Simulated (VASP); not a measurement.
Al: elastic constants with PBEsol

The system is Al.

```xyz
1
Lattice="-1.5912 1.5912 1.5912 1.5912 -1.5912 1.5912 1.5912 1.5912 -1.5912" Properties=species:S:1:pos:R:3 pbc="T T T"
Al    0.0000    0.0000    0.0000
```

```json
{
  "Program": "VASP 6.6.1",
  "Task": "elastic constants",
  "Functional": "PBEsol",
  "Potentials or basis": "VASP PAW PBE potentials, release 64 (Al)",
  "Cutoff": "600 eV",
  "k mesh": "10 × 10 × 10",
  "Occupations": "fermi-dirac, width 0.05 eV",
  "Spin": "no spin polarisation",
  "Dipole correction": "no",
  "Ions in elastic constants": "relaxed",
  "Further INCAR settings": "ALGO = Fast; EDIFF = 1e-08; NBANDS = 8; IBRION = 6; POTIM = 0.015; NSW = 1; ISIF = 3"
}
```

```
Elastic constants C11, C12, C44 : 87, 87, 135 GPa
Voigt bulk modulus              : 87 GPa
```

Elastic tensor in Voigt notation (GPa, in the Cartesian axes of the cell as first typed):
```
 87  87  87   0   0   0
 87  87  87   0   0   0
 87  87  87   0   0   0
  0   0   0 135   0   0
  0   0   0   0 135   0
  0   0   0   0   0 135
```

Clamped-ion elastic tensor (GPa):
```
 87  87  87   0   0   0
 87  87  87   0   0   0
 87  87  87   0   0   0
  0   0   0 135   0   0
  0   0   0   0 135   0
  0   0   0   0   0 135
```

Wall time 110 s on 1 thread of Intel Xeon 6975P-C, with other jobs on the host, peak memory 0.2 GiB.

Note on the elastic constants: the cell is under a pressure of 2.8 GPa, the mean of the first three numbers on the first "in kB" line of OUTCAR. By convention, VASP's IBRION = 6 tables give the curvature of the energy in logarithmic strain, while the moduli and stability follow from the slopes of stress against strain. In a stressed cell the two differ by the pressure in the nine constants of the upper-left block (C11, C12, …, C33). So 2.8 GPa was added to those nine, and the others, such as C44, are unchanged. That makes C11 87 GPa in place of 84, and the Voigt bulk modulus 87 GPa in place of 84.

Caveat: the cell is under stress, which shifts elastic constants; the elastic tensor has a negative eigenvalue, so either the cell is unstable as it stands or the mesh is too thin; the PAW data sets were made with another functional, which shifts forces and pressure a little.
